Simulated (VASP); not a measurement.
# Lu (Pm-3m) in VASP: electric field gradients with PBE

Aim: the electric field gradients of Lu with PBE.

Everything below comes from runs of VASP 6.6.1. Logs are shortened: lines on timing, memory, paths and dates and some standing lists are left out, and cuts for length are marked.

**1. The cell of the first run**

The structure is cubic, space group Pm-3m (No. 221). The conventional cell has a = 3.203 Å, b = 3.203 Å, c = 3.203 Å, α = 90.00°, β = 90.00°, γ = 90.00°. Within 4.2 Å of Lu (site symmetry m-3m) lie 6 Lu at 3.20 Å.

This isn't the form of Lu at room conditions, which is hcp.

**2. Electric field gradients, PBE**

INCAR reads:

```
PREC     = Accurate       # precision mode
ENCUT    = 520            # plane-wave cutoff, eV
EDIFF    = 1E-8           # SCF threshold, eV
ISMEAR   = -1             # smearing method
SIGMA    = 0.03           # smearing width, eV
LREAL    = False          # projectors in reciprocal space
LASPH    = True           # aspherical terms in the spheres
NELM     = 100            # most SCF steps
ALGO     = Normal         # electronic algorithm
ISIF     = 2              # what is computed and relaxed
LWAVE    = False          # write WAVECAR
LCHARG   = False          # write CHGCAR
GGA      = PE             # functional
LEFG     = True         
NBANDS   = 18             # bands
```

KPOINTS reads:

```
Automatic mesh
0
Gamma
  13 13 13
```

POSCAR reads:

```
Lu
1.0
    3.2028314110      0.0000000000      0.0000000000
    0.0000000000      3.2028314110      0.0000000000
    0.0000000000      0.0000000000      3.2028314110
Lu
1
Direct
    0.0000000000      0.0000000000      0.0000000000
```

Potentials or basis: VASP PAW PBE potentials, release 64 (Lu).

Command:

```
$ cat potpaw_PBE.64/Lu/POTCAR > POTCAR
$ mpirun -np 1 vasp_std > vasp.out
```

OUTCAR:

```text
PREC = Accurate
   ENCUT = 520
   EDIFF = 1E-8
   ISMEAR = -1
   LREAL = False
   LASPH = True
   NELM = 100
   ISIF = 2
   GGA = PE

 ion  position               nearest neighbor table
   1  0.000  0.000  0.000-

  LATTYP: Found a simple cubic cell.
 ALAT       =     3.2028314110

  Lattice vectors:

 A1 = (   3.2028314110,   0.0000000000,   0.0000000000)
 A2 = (   0.0000000000,   3.2028314110,   0.0000000000)
 A3 = (   0.0000000000,   0.0000000000,   3.2028314110)

Analysis of symmetry for initial positions (statically):
=====================================================================
 Subroutine PRICEL returns:
 Original cell was already a primitive cell.

 Routine SETGRP: Setting up the symmetry group for a
 simple cubic supercell.

 Subroutine GETGRP returns: Found 48 space group operations
 (whereof 48 operations were pure point group operations)
 out of a pool of 48 trial point group operations.

The static configuration has the point symmetry O_h .

Analysis of symmetry for dynamics (positions and initial velocities):
=====================================================================
 Subroutine PRICEL returns:
 Original cell was already a primitive cell.

 Routine SETGRP: Setting up the symmetry group for a
 simple cubic supercell.

 Subroutine GETGRP returns: Found 48 space group operations
 (whereof 48 operations were pure point group operations)
 out of a pool of 48 trial point group operations.

The dynamic configuration has the point symmetry O_h .

 Subroutine INISYM returns: Found 48 space group operations
 (whereof 48 operations are pure point group operations),
 and found     1 'primitive' translations

----------------------------------------------------------------------------------------

                                     Primitive cell

  volume of cell :      32.8551

  direct lattice vectors                    reciprocal lattice vectors
     3.202831411  0.000000000  0.000000000     0.312223739  0.000000000  0.000000000
     0.000000000  3.202831411  0.000000000     0.000000000  0.312223739  0.000000000
     0.000000000  0.000000000  3.202831411     0.000000000  0.000000000  0.312223739

  length of vectors
     3.202831411  3.202831411  3.202831411     0.312223739  0.312223739  0.312223739

  position of ions in fractional coordinates (direct lattice)
     0.000000000  0.000000000  0.000000000

  ion indices of the primitive-cell ions
   primitive index   ion index
                 1           1

----------------------------------------------------------------------------------------

 KPOINTS: Automatic mesh

Automatic generation of k-mesh.
 Grid dimensions read from file:
 generate k-points for:   13   13   13

 Generating k-lattice:

  Cartesian coordinates                     Fractional coordinates (reciprocal lattice)
     0.024017211  0.000000000  0.000000000     0.076923077  0.000000000  0.000000000
     0.000000000  0.024017211  0.000000000     0.000000000  0.076923077  0.000000000
     0.000000000  0.000000000  0.024017211     0.000000000  0.000000000  0.076923077

  Length of vectors
     0.024017211  0.024017211  0.024017211

  Shift w.r.t. Gamma in fractional coordinates (k-lattice)
     0.000000000  0.000000000  0.000000000

 Subroutine IBZKPT returns following result:
 ===========================================

 Found     84 irreducible k-points:

 Following reciprocal coordinates:
            Coordinates               Weight
  0.000000  0.000000  0.000000      1.000000
  0.076923  0.000000  0.000000      6.000000
  0.153846  0.000000  0.000000      6.000000
  0.230769  0.000000  0.000000      6.000000
  0.307692  0.000000  0.000000      6.000000
  0.384615  0.000000  0.000000      6.000000
[... 16 lines left out ...]
  0.307692  0.307692  0.000000     12.000000
  0.384615  0.307692  0.000000     24.000000
 [... further k-points ...]
   k-points           NKPTS =     84   k-points in BZ     NKDIM =     84   number of bands    NBANDS=     18
   number of dos      NEDOS =    301   number of ions     NIONS =      1
   total plane-waves  NPLWV =  13824
   dimension x,y,z NGX =    24 NGY =   24 NGZ =   24
   dimension x,y,z NGXF=    48 NGYF=   48 NGZF=   48
   ions per type =               1
   NGX,Y,Z   is equivalent  to a cutoff of  12.46, 12.46, 12.46 a.u.
   NGXF,Y,Z  is equivalent  to a cutoff of  24.91, 24.91, 24.91 a.u.
 SYSTEM =  unknown system
   PREC   = accura    normal or accurate (medium, high low for compatibility)
   ISTART =      0    job   : 0-new  1-cont  2-samecut
   ICHARG =      2    charge: 1-file 2-atom 10-const
   ISPIN  =      1    spin polarized calculation?
   LNONCOLLINEAR =      F non collinear calculations
   LSORBIT =      F    spin-orbit coupling
   LASPH  =      T    aspherical Exc in radial PAW
   ENCUT  =  520.0 eV  38.22 Ry    6.18 a.u.   5.96  5.96  5.96*2*pi/ulx,y,z
   NELM   =    100;   NELMIN=  2; NELMDL= -5     # of ELM steps
   EDIFF  = 0.1E-07   stopping-criterion for ELM
   LREAL  =      F    real-space projection
   EDIFFG = 0.1E-06   stopping-criterion for IOM
   NSW    =      0    number of steps for IOM
   IBRION =     -1    ionic relax: 0-MD 1-quasi-New 2-CG
   NFREE  =      0    steps in history (QN), initial steepest desc. (CG)
   ISIF   =      2    stress and relaxation
   ISYM   =      2    0-nonsym 1-usesym 2-fastsym
   POTIM  = 0.5000    time-step for ionic-motion
   TEBEG  =    0.0;   TEEND  =   0.0 temperature during run
   PSTRESS=    0.0 pullay stress
   NELECT =      25.0000    total number of electrons
   NUPDOWN=      -1.0000    fix difference up-down
   EMIN   =  10.00;   EMAX   =-10.00  energy-range for DOS
   EFERMI =   0.00;   METHOD = LEGACY
   ISMEAR =    -1;   SIGMA  =   0.03  broadening in eV -4-tet -1-fermi 0-gaus
   EFERMI_NEDOS =   21; number of points for ismear=-14 and -15
   IALGO  =     38    algorithm
   IMIX   =      4    mixing-type and parameters
     AMIX     =   0.40;   BMIX     =  1.00
     AMIX_MAG =   1.60;   BMIX_MAG =  1.00
  volume/ion in A,a.u.               =      32.86       221.72
  Fermi-wavevector in a.u.,A,eV,Ry     =   1.494585  2.824357 30.392500  2.233786
  Thomas-Fermi vector in A             =   2.606839
   LORBIT       =      0    0 simple, 1 ext, 2 COOP (PROOUT), +10 PAW based schemes
   GGA     = PE    functional components
   LHFCALC =     F    Hartree Fock is set to
   AEXX    =    0.0000 exact exchange contribution
   IVDW    =     0    specifies the selected vdW correction
   LEPSILON=     F    determine dielectric tensor
   LRPA    =     F    only Hartree local field effects (RPA)
 non-spin polarized calculation
  energy-cutoff  :      520.00
  volume of cell :       32.86
 maximum number of plane-waves:       906
 NGX is ok and might be reduce to    24
   NGX = 11   NGY = 11   NGZ = 11

 number of electron      25.0000005 magnetization

 Free energy of the ion-electron system (eV)
  ---------------------------------------------------
  ext. energy  EPLUGINS =         0.00000000
  ---------------------------------------------------
  free energy    TOTEN  =        -3.66820463 eV

  energy without entropy =       -3.66158253  energy(sigma->0) =       -3.66489358

 E-fermi :   1.7389     XC(G=0): -10.0553

 val. band max:        1.7268837151   @ k =   0.1538   0.0769   0.0000
 cond. band min:       1.7513388489   @ k =   0.3846   0.0000   0.0000
 fundamental gap:      0.0244551338
 Fermi energy:         1.7388513794

 k-point     1 :       0.0000    0.0000    0.0000
  band No.  band energies     occupation
      1     -54.9914      2.00000
      2     -25.3995      2.00000
      3     -25.3995      2.00000
      4     -25.3995      2.00000
      5      -3.9107      2.00000
      6      -3.7034      2.00000
[... 10 lines left out ...]
     17       7.7340      0.00000
     18      12.2415      0.00000

 k-point     2 :       0.0769    0.0000    0.0000
  band No.  band energies     occupation
      1     -54.9899      2.00000
      2     -25.4313      2.00000
      3     -25.3969      2.00000
      4     -25.3969      2.00000
      5      -3.7915      2.00000
      6      -3.7055      2.00000
[... 10 lines left out ...]
     17       7.7503      0.00000
     18      11.5587      0.00000

 k-point     3 :       0.1538    0.0000    0.0000
  band No.  band energies     occupation
      1     -54.9857      2.00000
      2     -25.5183      2.00000
      3     -25.3896      2.00000
      4     -25.3896      2.00000
      5      -3.7111      2.00000
      6      -3.6990      2.00000
[... 10 lines left out ...]
     17       7.7958      0.00000
     18      10.3805      0.00000

 k-point     4 :       0.2308    0.0000    0.0000
  band No.  band energies     occupation
      1     -54.9798      2.00000
      2     -25.6388      2.00000
      3     -25.3792      2.00000
      4     -25.3792      2.00000
      5      -3.7188      2.00000
      6      -3.7174      2.00000
[... 10 lines left out ...]
     17       7.8612      0.00000
     18       9.4284      0.00000

 k-point     5 :       0.3077    0.0000    0.0000
  band No.  band energies     occupation
      1     -54.9734      2.00000
      2     -25.7638      2.00000
      3     -25.3682      2.00000
      4     -25.3682      2.00000
      5      -3.7362      2.00000
      6      -3.7268      2.00000
[... 10 lines left out ...]
     17       7.9320      0.00000
     18       9.0254      0.00000

 k-point     6 :       0.3846    0.0000    0.0000
  band No.  band energies     occupation
      1     -54.9682      2.00000
      2     -25.8654      2.00000
      3     -25.3591      2.00000
      4     -25.3591      2.00000
      5      -3.7507      2.00000
      6      -3.7332      2.00000
[... 307 lines left out ...]
 k-point    21 :       0.3846    0.2308    0.0000
  band No.  band energies     occupation
      1     -54.9567      2.00000
      2     -25.8368      2.00000
      3     -25.5893      2.00000
      4     -25.3396      2.00000
      5      -3.7440      2.00000
      6      -3.7145      2.00000
[... 10 lines left out ...]
     17       6.6825      0.00000
     18       9.8054      0.00000

 k-point    22 :       0.4615    0.2308    0.0000
  band No.  band energies     occupation
      1     -54.9538      2.00000
      2     -25.8923      2.00000
      3     -25.5831      2.00000
      4     -25.3345      2.00000
      5      -3.7511      2.00000
      6      -3.7169      2.00000
[... 10 lines left out ...]
     17       6.7320      0.00000
     18       9.8141      0.00000

 k-point    23 :       0.3077    0.3077    0.0000
  band No.  band energies     occupation
      1     -54.9557      2.00000
      2     -25.7283      2.00000
      3     -25.7161      2.00000
      4     -25.3379      2.00000
      5      -3.7307      2.00000
      6      -3.7284      2.00000
[... 10 lines left out ...]
     17       6.1700      0.00000
     18      10.2720      0.00000

 k-point    24 :       0.3846    0.3077    0.0000
  band No.  band energies     occupation
      1     -54.9505      2.00000
      2     -25.8212      2.00000
      3     -25.7098      2.00000
      4     -25.3290      2.00000
      5      -3.7418      2.00000
      6      -3.7284      2.00000
[... 10 lines left out ...]
     17       6.1461      0.00000
     18       9.9146      0.00000

 [... further k-points ...]

------------------------ aborting loop because EDIFF is reached ----------------------------------------

  FORCE on cell =-STRESS in cart. coord.  units (eV):
  Direction    XX          YY          ZZ          XY          YZ          ZX
  --------------------------------------------------------------------------------------
  -------------------------------------------------------------------------------------
  Total        0.0192508      0.0192508      0.0192508     -0.0000000      0.0000000     -0.0000000
  in kB        0.9387644      0.9387644      0.9387644     -0.0000000      0.0000000     -0.0000000
  external PRESSURE =       0.9387644 kB  Pullay stress =       0.0000000 kB

 VOLUME and BASIS-vectors are now :
 -----------------------------------------------------------------------------
  energy-cutoff  :      520.00
  volume of cell :       32.86
      direct lattice vectors                 reciprocal lattice vectors
     3.202831411  0.000000000  0.000000000     0.312223739  0.000000000  0.000000000
     0.000000000  3.202831411  0.000000000     0.000000000  0.312223739  0.000000000
     0.000000000  0.000000000  3.202831411     0.000000000  0.000000000  0.312223739

 POSITION                                       TOTAL-FORCE (eV/Angst)
 -----------------------------------------------------------------------------------
      0.00000      0.00000      0.00000         0.000000      0.000000      0.000000
 -----------------------------------------------------------------------------------
    total drift:                                0.000000      0.000000     -0.000000

  FREE ENERGIE OF THE ION-ELECTRON SYSTEM (eV)
  ---------------------------------------------------
  free  energy   TOTEN  =        -3.6682046297 eV

  energy  without entropy=       -3.6615825265  energy(sigma->0) =       -3.66489358

 Electric field gradients (V/A^2)
---------------------------------------------------------------------
 ion       V_xx      V_yy      V_zz      V_xy      V_xz      V_yz
---------------------------------------------------------------------
   1      -0.000     0.000    -0.000    -0.000     0.000     0.000
---------------------------------------------------------------------

 Electric field gradients after diagonalization (V/A^2)
 (convention: |V_zz| > |V_xx| > |V_yy|)
----------------------------------------------------------------------
 ion       V_xx      V_yy      V_zz     asymmetry (V_yy - V_xx)/ V_zz
----------------------------------------------------------------------
   1       0.000    -0.000    -0.000       0.096
----------------------------------------------------------------------

           NMR quadrupolar parameters

 Cq : quadrupolar parameter    Cq=e*Q*V_zz/h
 eta: asymmetry parameters     (V_yy - V_xx)/ V_zz
 Q  : nuclear electric quadrupole moment in mb (millibarn)
----------------------------------------------------------------------
 ion       Cq(MHz)       eta       Q (mb)
----------------------------------------------------------------------
   1      -0.000       0.096       1.000
----------------------------------------------------------------------
```

Wall time 25 s (1 thread of AMD EPYC 9R45 (Zen 5), shared host); peak memory 0.14 GiB.

What came out:

```yaml
Free_energy: -3.6682 eV
Pressure: 0.1 GPa
Band_gap_on_the_k_mesh: zero (an odd number of electrons rules out a gap without spin polarisation)
Largest_electric_field_gradient_by_atom: zero within the noise of the run
```

Levels at points of the mesh, in eV from the Fermi level:
| k point | band 9 | band 10 | band 11 | band 12 | band 13 | band 14 | band 15 | band 16 |
| --- | --- | --- | --- | --- | --- | --- | --- | --- |
| (0.00, 0.00, 0.00) | -5.41 | -5.41 | -5.41 | -5.38 | -0.40 | -0.40 | 6.00 | 6.00 |

Caveat: spin-orbit coupling is left out, which moves the levels of the heavy elements.
